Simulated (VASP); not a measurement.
Set up this calculation in VASP 6.6.1, as the native input.

```
Task                   : single point
Functional             : PBE
Potentials or basis    : VASP PAW PBE potentials, release 64 (Cr_pv, O)
Cutoff                 : 520 eV
k mesh                 : 12 × 12 × 1
Occupations            : fermi-dirac, width 0.02 eV
Spin                   : no spin polarisation
Dipole correction      : yes
Further INCAR settings : ALGO = Normal; EDIFF = 1e-06; NBANDS = 19
```

The structure of CrO2 lies in POSCAR:

```
CrO2
1.0
    2.5992331896      0.0000000000      0.0000000000
   -1.2996165948      2.2510019725      0.0000000000
    0.0000000000      0.0000000000     28.8147732808
Cr O
1 2
Direct
    0.3333333333      0.6666666667      0.3123397818
    0.6666666667      0.3333333333      0.3520772018
    0.6666666667      0.3333333333      0.2726023618
```

These files were run (other wordings do the same):

INCAR

```
PREC = Accurate ; ENCUT = 520
EDIFF = 1E-6 ; ISMEAR = -1
SIGMA = 0.02 ; LREAL = F
LASPH = T ; NELM = 60
ALGO = Normal ; ISIF = 2
LWAVE = F ; LCHARG = F
LDIPOL = T ; IDIPOL = 3
DIPOL = 0.5 0.5 0.312 ; GGA = PE
NBANDS = 19
```

KPOINTS

```
regular mesh
0
Gamma
  12 12 1
```

Potentials or basis: VASP PAW PBE potentials, release 64 (Cr_pv, O).

The run is started by

```bash
$ cat potpaw_PBE.64/Cr_pv/POTCAR potpaw_PBE.64/O/POTCAR > POTCAR
$ mpirun -np 1 vasp_std > vasp.out
```

Results of the run:

| Property | Result |
| --- | --- |
| Largest force | 0.644 eV/Å |
| Band gap on the k mesh | 0.40 eV (least direct gap 1.65 eV) |

It took 50 s on 1 thread of Intel(R) Xeon(R) 6975P-C (Granite Rapids) (shared host), peak memory 0.29 GiB.
